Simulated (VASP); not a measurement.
Runs of VASP 6.6.1 on Ir. The structure is that of space group Fm-3m (No. 225), or close to it. The cells are those of the table. 

```tsv
cell	gap on the mesh (eV)	pressure (GPa)
a = 2.611 Å, angles 60.0°, 1 atom	none	(a)
a = 2.668 Å, angles 60.0°, 1 atom	none	16.3
a = 2.640 Å, angles 60.0°, 1 atom	none	32.7
a = 2.695 Å, angles 60.0°, 1 atom	none	2.6
```

Alike in all rows: task single point; level LDA; potentials or basis VASP PAW LDA potentials, release 64 (Ir); no spin polarisation; k mesh 18 × 18 × 18; cutoff (eV) 500; smearing gaussian 0.1 eV.

Problem. Fill in the values left out.

Solution. (a) 52.5.

Caveats: spin-orbit coupling is left out, which moves the levels of the heavy elements; the cell stands under pressure (at least some runs).

A k mesh can miss the band edges, and the runs leave out spin-orbit coupling on Ir.

A gap of «none» marks levels without a gap at the run's occupations.

Time and hardware: 4 timed runs behind this (LDA single point) took 12 to 21 s of wall time each, on one MPI rank of Intel Xeon 8481C. Launch command: `mpirun -np 1 vasp_std > vasp.out`. The hosts were shared with other jobs.
